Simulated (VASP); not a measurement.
# Ni (P6_3/mmc) in VASP: notebook, part 2 of 2

VASP 6.6.1. Earlier steps stand in the parts before.

## (4) Single point, LDA, collinear spin, ferromagnetic start (10.45 Å³/atom)

This run uses another cell than the first one, of 10.45 Å³/atom.

Input file INCAR:

```
SYSTEM = Ni
ALGO = Normal
EDIFF = 1E-6
ENCUT = 520
GGA = CA
ISIF = 2
ISMEAR = -1
ISPIN = 2
LASPH = .TRUE.
LCHARG = .FALSE.
LMAXMIX = 4
LORBIT = 11
LREAL = .FALSE.
LWAVE = .FALSE.
MAGMOM = 0.629 0.629
NBANDS = 21
NELM = 150
PREC = Accurate
SIGMA = 0.05
```

Input file KPOINTS:

```
k-points
0
G
  17 17 9
  0 0 0
```

Input file POSCAR:

```
Ni
1.0
    2.4491995674      0.0000000000      0.0000000000
   -1.2245997837      2.1210690443      0.0000000000
    0.0000000000      0.0000000000      4.0250496962
Ni
2
Direct
    0.3333333333      0.6666666667      0.2500000000
    0.6666666667      0.3333333333      0.7500000000
```

Potentials or basis: VASP PAW LDA potentials, release 64 (Ni).

Run with:

```
$ cat potpaw_LDA.64/Ni/POTCAR > POTCAR
$ mpirun -np 1 vasp_std > vasp.out
```

OUTCAR:

```text
SYSTEM = Ni
   EDIFF = 1E-6
   ENCUT = 520
   GGA = CA
   ISIF = 2
   ISMEAR = -1
   ISPIN = 2
   LASPH = .TRUE.
   LORBIT = 11
   LREAL = .FALSE.
   NELM = 150
   PREC = Accurate

 ion  position               nearest neighbor table
   1  0.333  0.667  0.250-   2 2.46   2 2.46   2 2.46   2 2.46   2 2.46   2 2.46
   2  0.667  0.333  0.750-   1 2.46   1 2.46   1 2.46   1 2.46   1 2.46   1 2.46

  LATTYP: Found a hexagonal cell.
 ALAT       =     2.4491995674
 C/A-ratio  =     1.6434143423

  Lattice vectors:

 A1 = (   2.4491995674,   0.0000000000,   0.0000000000)
 A2 = (  -1.2245997837,   2.1210690443,   0.0000000000)
 A3 = (   0.0000000000,   0.0000000000,   4.0250496962)

Analysis of symmetry for initial positions (statically):
=====================================================================
 Subroutine PRICEL returns:
 Original cell was already a primitive cell.

 Routine SETGRP: Setting up the symmetry group for a
 hexagonal supercell.

 Subroutine GETGRP returns: Found 24 space group operations
 (whereof 12 operations were pure point group operations)
 out of a pool of 24 trial point group operations.

The static configuration has the point symmetry D_3d.
 The point group associated with its full space group is D_6h.

Analysis of symmetry for dynamics (positions and initial velocities):
=====================================================================
 Subroutine PRICEL returns:
 Original cell was already a primitive cell.

 Routine SETGRP: Setting up the symmetry group for a
 hexagonal supercell.

 Subroutine GETGRP returns: Found 24 space group operations
 (whereof 12 operations were pure point group operations)
 out of a pool of 24 trial point group operations.

The dynamic configuration has the point symmetry D_3d.
 The point group associated with its full space group is D_6h.

Analysis of structural, dynamic, and magnetic symmetry:
=====================================================================
 Subroutine PRICEL returns:
 Original cell was already a primitive cell.

 Routine SETGRP: Setting up the symmetry group for a
 hexagonal supercell.

 Subroutine GETGRP returns: Found 24 space group operations
 (whereof 12 operations were pure point group operations)
 out of a pool of 24 trial point group operations.

The overall configuration has the point symmetry D_3d.
 The point group associated with its full space group is D_6h.

 Subroutine INISYM returns: Found 24 space group operations
 (whereof 12 operations are pure point group operations),
 and found     1 'primitive' translations

----------------------------------------------------------------------------------------

                                     Primitive cell

  volume of cell :      20.9098

  direct lattice vectors                    reciprocal lattice vectors
     2.449199567  0.000000000  0.000000000     0.408296659  0.235730186  0.000000000
    -1.224599784  2.121069044  0.000000000     0.000000000  0.471460372  0.000000000
     0.000000000  0.000000000  4.025049696     0.000000000  0.000000000  0.248444137

  length of vectors
     2.449199567  2.449199567  4.025049696     0.471460372  0.471460372  0.248444137

  position of ions in fractional coordinates (direct lattice)
     0.333333333  0.666666667  0.250000000
     0.666666667  0.333333333  0.750000000

  ion indices of the primitive-cell ions
   primitive index   ion index
[... 61 lines left out ...]
   ions per type =               2
   NGX,Y,Z   is equivalent  to a cutoff of  12.22, 12.22, 12.39 a.u.
   NGXF,Y,Z  is equivalent  to a cutoff of  24.44, 24.44, 24.78 a.u.
 SYSTEM =  Ni
   PREC   = accura    normal or accurate (medium, high low for compatibility)
   ISTART =      0    job   : 0-new  1-cont  2-samecut
   ICHARG =      2    charge: 1-file 2-atom 10-const
   ISPIN  =      2    spin polarized calculation?
   LNONCOLLINEAR =      F non collinear calculations
   LSORBIT =      F    spin-orbit coupling
   LASPH  =      T    aspherical Exc in radial PAW
   ENCUT  =  520.0 eV  38.22 Ry    6.18 a.u.   4.55  4.55  7.48*2*pi/ulx,y,z
   NELM   =    150;   NELMIN=  2; NELMDL= -5     # of ELM steps
   EDIFF  = 0.1E-05   stopping-criterion for ELM
   LREAL  =      F    real-space projection
   EDIFFG = 0.1E-04   stopping-criterion for IOM
   NSW    =      0    number of steps for IOM
   IBRION =     -1    ionic relax: 0-MD 1-quasi-New 2-CG
   NFREE  =      0    steps in history (QN), initial steepest desc. (CG)
   ISIF   =      2    stress and relaxation
   ISYM   =      2    0-nonsym 1-usesym 2-fastsym
   POTIM  = 0.5000    time-step for ionic-motion
   TEBEG  =    0.0;   TEEND  =   0.0 temperature during run
   PSTRESS=    0.0 pullay stress
   NELECT =      20.0000    total number of electrons
   NUPDOWN=      -1.0000    fix difference up-down
   EMIN   =  10.00;   EMAX   =-10.00  energy-range for DOS
   EFERMI =   0.00;   METHOD = LEGACY
   ISMEAR =    -1;   SIGMA  =   0.05  broadening in eV -4-tet -1-fermi 0-gaus
   EFERMI_NEDOS =   21; number of points for ismear=-14 and -15
   IALGO  =     38    algorithm
   IMIX   =      4    mixing-type and parameters
     AMIX     =   0.40;   BMIX     =  1.00
     AMIX_MAG =   1.60;   BMIX_MAG =  1.00
  volume/ion in A,a.u.               =      10.45        70.55
  Fermi-wavevector in a.u.,A,eV,Ry     =   1.613001  3.048131 35.399279  2.601774
  Thomas-Fermi vector in A             =   2.708141
   LORBIT       =     11    0 simple, 1 ext, 2 COOP (PROOUT), +10 PAW based schemes
   GGA     = CA    functional components
   LHFCALC =     F    Hartree Fock is set to
   AEXX    =    0.0000 exact exchange contribution
   IVDW    =     0    specifies the selected vdW correction
   LEPSILON=     F    determine dielectric tensor
   LRPA    =     F    only Hartree local field effects (RPA)
 spin polarized calculation
  energy-cutoff  :      520.00
  volume of cell :       20.91
 maximum number of plane-waves:       576
   NGX =  9   NGY =  9   NGZ = 15

 number of electron      19.9999986 magnetization       1.1996193

 Free energy of the ion-electron system (eV)
  ---------------------------------------------------
  ext. energy  EPLUGINS =         0.00000000
  ---------------------------------------------------
  free energy    TOTEN  =       -13.10055116 eV

  energy without entropy =      -13.06525287  energy(sigma->0) =      -13.08290201

 E-fermi :   9.6277     XC(G=0): -13.8490

 val. band max:        9.6262402971   @ k =   0.2941   0.2353   0.0000
 cond. band min:       9.6284612727   @ k =   0.2941   0.1176   0.1111
 fundamental gap:      0.0022209756
 Fermi energy:         9.6276529641

 spin component 1

 k-point     1 :       0.0000    0.0000    0.0000
  band No.  band energies     occupation
      1       0.3412      1.00000
      2       4.5989      1.00000
      3       7.1473      1.00000
      4       7.2587      1.00000
      5       7.2587      1.00000
      6       7.5430      1.00000
[... 565 lines left out ...]
     20      38.2013      0.00000
     21      39.8730      0.00000

 [... further k-points ...]

 spin component 2

 k-point     1 :       0.0000    0.0000    0.0000
  band No.  band energies     occupation
      1       0.3873      1.00000
      2       4.9589      1.00000
      3       7.7333      1.00000
      4       7.8345      1.00000
      5       7.8345      1.00000
      6       8.1345      1.00000
[... 565 lines left out ...]
     20      38.3116      0.00000
     21      39.9118      0.00000

 [... further k-points ...]
[... 5 lines left out ...]
  --------------------------------------------------------------------------------------
  -------------------------------------------------------------------------------------
  Total       -1.1256791     -1.1256791     -1.1971356     -0.0000000     -0.0000000      0.0000000
  in kB      -86.2531522    -86.2531522    -91.7283743     -0.0000000     -0.0000000      0.0000000
  external PRESSURE =     -88.0782262 kB  Pullay stress =       0.0000000 kB

 VOLUME and BASIS-vectors are now :
 -----------------------------------------------------------------------------
  energy-cutoff  :      520.00
  volume of cell :       20.91
      direct lattice vectors                 reciprocal lattice vectors
     2.449199567  0.000000000  0.000000000     0.408296659  0.235730186  0.000000000
    -1.224599784  2.121069044  0.000000000     0.000000000  0.471460372  0.000000000
     0.000000000  0.000000000  4.025049696     0.000000000  0.000000000  0.248444137

 POSITION                                       TOTAL-FORCE (eV/Angst)
 -----------------------------------------------------------------------------------
     -0.00000      1.41405      1.00626         0.000000      0.000000      0.000000
      1.22460      0.70702      3.01879         0.000000     -0.000000      0.000000
 -----------------------------------------------------------------------------------
    total drift:                               -0.000000      0.000000     -0.000000

  FREE ENERGIE OF THE ION-ELECTRON SYSTEM (eV)
  ---------------------------------------------------
  free  energy   TOTEN  =       -13.1005511555 eV

  energy  without entropy=      -13.0652528702  energy(sigma->0) =      -13.08290201

 total charge

# of ion       s       p       d       tot
------------------------------------------
    1        0.516   0.532   8.347   9.394
    2        0.516   0.532   8.347   9.394
--------------------------------------------------
tot          1.031   1.063  16.694  18.788

 magnetization (x)

# of ion       s       p       d       tot
------------------------------------------
    1       -0.004  -0.018   0.624   0.602
    2       -0.004  -0.018   0.624   0.602
--------------------------------------------------
tot         -0.008  -0.037   1.248   1.204
```

stdout:

```text
POSCAR found type information on POSCAR Ni
 POSCAR found :  1 types and       2 ions
 scaLAPACK will be used
 LDA part: xc-table for (Slater(with rela. corr.)+CA(PZ))
 , standard interpolation
 POSCAR, INCAR and KPOINTS ok, starting setup
 FFT: planning ... GRIDC
 FFT: planning ... GRID_SOFT
 FFT: planning ... GRID
 WAVECAR not read
 entering main loop
```

It took 58 s on 1 thread of AMD EPYC 9R45 (Zen 5), shared host; peak memory 0.17 GiB.

What came out:

* Free energy: -13.1006 eV
* Pressure: -8.8 GPa
* Net moment: 1.20 μB per cell
* Site moments: Ni +0.60 μB
* Valence electrons inside the program's atomic spheres: Ni 9.39

Levels at points of the mesh, in eV from the Fermi level:
Spin up:
| k point | band 7 | band 8 | band 9 | band 10 | band 11 | band 12 | band 13 | band 14 | band 15 | band 16 |
| --- | --- | --- | --- | --- | --- | --- | --- | --- | --- | --- |
| (0.00, 0.00, 0.00) | -2.08 | -1.64 | -1.64 | -0.64 | -0.64 | -0.42 | 5.90 | 23.07 | 25.11 | 25.11 |
Spin down:
```
           k point  band 8  band 9  band 10  band 11  band 12  band 13
(0.00, 0.00, 0.00)   -1.05   -1.05    -0.38    -0.01    -0.01     6.27
```

Caveat: the cell stands under tension.

## (5) Single point, LDA, collinear spin, ferromagnetic start (11.26 Å³/atom)

This run uses another cell than the first one, of 11.26 Å³/atom.

Input file INCAR:

```
SYSTEM = Ni
PREC = Accurate
ENCUT = 520
EDIFF = 1E-6
ISMEAR = -1
SIGMA = 0.05
LREAL = .FALSE.
LASPH = .TRUE.
NELM = 150
ALGO = Normal
ISIF = 2
LWAVE = .FALSE.
LCHARG = .FALSE.
ISPIN = 2
MAGMOM = 0.629 0.629
LORBIT = 11
LMAXMIX = 4
GGA = CA
NBANDS = 21
```

Input file KPOINTS:

```
regular mesh
0
G
  17 17 9
  0 0 0
```

Input file POSCAR:

```
Ni
1.0
    2.5104530523      0.0000000000      0.0000000000
   -1.2552265261      2.1741161183      0.0000000000
    0.0000000000      0.0000000000      4.1257137958
Ni
2
Direct
    0.3333333333      0.6666666667      0.2500000000
    0.6666666667      0.3333333333      0.7500000000
```

Potentials or basis: VASP PAW LDA potentials, release 64 (Ni).

Run with:

```
$ cat potpaw_LDA.64/Ni/POTCAR > POTCAR
$ mpirun -np 1 vasp_std > vasp.out
```

OUTCAR:

```text
SYSTEM = Ni
   PREC = Accurate
   ENCUT = 520
   EDIFF = 1E-6
   ISMEAR = -1
   LREAL = .FALSE.
   LASPH = .TRUE.
   NELM = 150
   ISIF = 2
   ISPIN = 2
   LORBIT = 11
   GGA = CA

 ion  position               nearest neighbor table
   1  0.333  0.667  0.250-   2 2.52   2 2.52   2 2.52   2 2.52   2 2.52   2 2.52
   2  0.667  0.333  0.750-   1 2.52   1 2.52   1 2.52   1 2.52   1 2.52   1 2.52

  LATTYP: Found a hexagonal cell.
 ALAT       =     2.5104530523
 C/A-ratio  =     1.6434140412

  Lattice vectors:

 A1 = (   2.5104530523,   0.0000000000,   0.0000000000)
 A2 = (  -1.2552265261,   2.1741161183,   0.0000000000)
[... 1369 lines left out ...]

 VOLUME and BASIS-vectors are now :
 -----------------------------------------------------------------------------
  energy-cutoff  :      520.00
  volume of cell :       22.52
      direct lattice vectors                 reciprocal lattice vectors
     2.510453052  0.000000000  0.000000000     0.398334476  0.229978517  0.000000000
    -1.255226526  2.174116118  0.000000000     0.000000000  0.459957033  0.000000000
     0.000000000  0.000000000  4.125713796     0.000000000  0.000000000  0.242382300

 POSITION                                       TOTAL-FORCE (eV/Angst)
 -----------------------------------------------------------------------------------
     -0.00000      1.44941      1.03143        -0.000000      0.000000      0.000000
      1.25523      0.72471      3.09429         0.000000     -0.000000     -0.000000
 -----------------------------------------------------------------------------------
    total drift:                               -0.000000     -0.000000     -0.000000

  FREE ENERGIE OF THE ION-ELECTRON SYSTEM (eV)
  ---------------------------------------------------
  free  energy   TOTEN  =       -12.9445416194 eV

  energy  without entropy=      -12.9067517356  energy(sigma->0) =      -12.92564668

 total charge

# of ion       s       p       d       tot
------------------------------------------
    1        0.485   0.466   8.312   9.263
    2        0.485   0.466   8.312   9.263
--------------------------------------------------
tot          0.969   0.932  16.625  18.526

 magnetization (x)

# of ion       s       p       d       tot
------------------------------------------
    1       -0.004  -0.018   0.655   0.633
    2       -0.004  -0.018   0.655   0.633
--------------------------------------------------
tot         -0.007  -0.036   1.310   1.267
```

OSZICAR:

```text
N       E                     dE             d eps       ncg     rms          rms(c)
DAV:   1     0.953655562383E+02    0.95366E+02   -0.88661E+03 14748   0.134E+03
DAV:   2    -0.946185967612E+01   -0.10483E+03   -0.96874E+02 14105   0.234E+02
DAV:   3    -0.150910628203E+02   -0.56292E+01   -0.53803E+01 15734   0.624E+01
DAV:   4    -0.151605754371E+02   -0.69513E-01   -0.69461E-01 16053   0.656E+00
DAV:   5    -0.151624692685E+02   -0.18938E-02   -0.18937E-02 15994   0.108E+00    0.141E+01
DAV:   6    -0.138204961977E+02    0.13420E+01   -0.83109E+00 16212   0.621E+01    0.952E+00
DAV:   7    -0.129805589468E+02    0.83994E+00   -0.20087E+00 15878   0.264E+01    0.241E+00
DAV:   8    -0.129520882127E+02    0.28471E-01   -0.13836E-02 19510   0.116E+00    0.120E+00
DAV:   9    -0.129463835674E+02    0.57046E-02   -0.69433E-04 22160   0.319E-01    0.382E-01
DAV:  10    -0.129448153148E+02    0.15683E-02   -0.12285E-04 21598   0.174E-01    0.116E-01
DAV:  11    -0.129445523750E+02    0.26294E-03   -0.45730E-05 20788   0.860E-02    0.318E-02
DAV:  12    -0.129445431639E+02    0.92111E-05   -0.29332E-06 15312   0.194E-02    0.206E-02
DAV:  13    -0.129445416413E+02    0.15226E-05   -0.17637E-06 12139   0.133E-02    0.864E-03
DAV:  14    -0.129445416194E+02    0.21848E-07   -0.20057E-07  7988   0.434E-03
   1 F= -.12944542E+02 E0= -.12925647E+02  d E =-.377899E-01  mag=     1.2531
```

Run time: 4.6 min. Hardware: 1 thread of AMD EPYC 7R43 (Zen 3), shared host; peak memory 0.17 GiB.

Results:

```
Free energy                                           : -12.9445 eV
Pressure                                              : -21.3 GPa
Net moment                                            : 1.25 μB per cell
Site moments                                          : Ni +0.63 μB
Valence electrons inside the program's atomic spheres : Ni 9.26
```

Caveat: the cell stands under tension.

## (6) Overview

| cell | gap on the mesh (eV) | pressure (GPa) | moment (μB) |
| --- | --- | --- | --- |
| a = 2.385, b = 2.385, c = 3.919 Å, angles 90.0, 90.0, 120.0°, 2 atoms | none | 11.3 | 1.14 |
| a = 2.417, b = 2.417, c = 3.973 Å, angles 90.0, 90.0, 120.0°, 2 atoms | none | 0.0 | 1.17 |
| a = 2.449, b = 2.449, c = 4.025 Å, angles 90.0, 90.0, 120.0°, 2 atoms | none | -8.8 | 1.20 |
| a = 2.510, b = 2.510, c = 4.126 Å, angles 90.0, 90.0, 120.0°, 2 atoms | none | -21.3 | 1.25 |

Alike in all rows: task single point; level LDA; potentials or basis VASP PAW LDA potentials, release 64 (Ni); spin collinear, ferromagnetic start; k mesh 17 × 17 × 9; cutoff (eV) 520; smearing fermi-dirac 0.05 eV.

Caveats: the cell stands under tension (at least some runs); the cell stands under pressure (at least some runs).

Absolute energies hang on the potentials; compare differences alone.
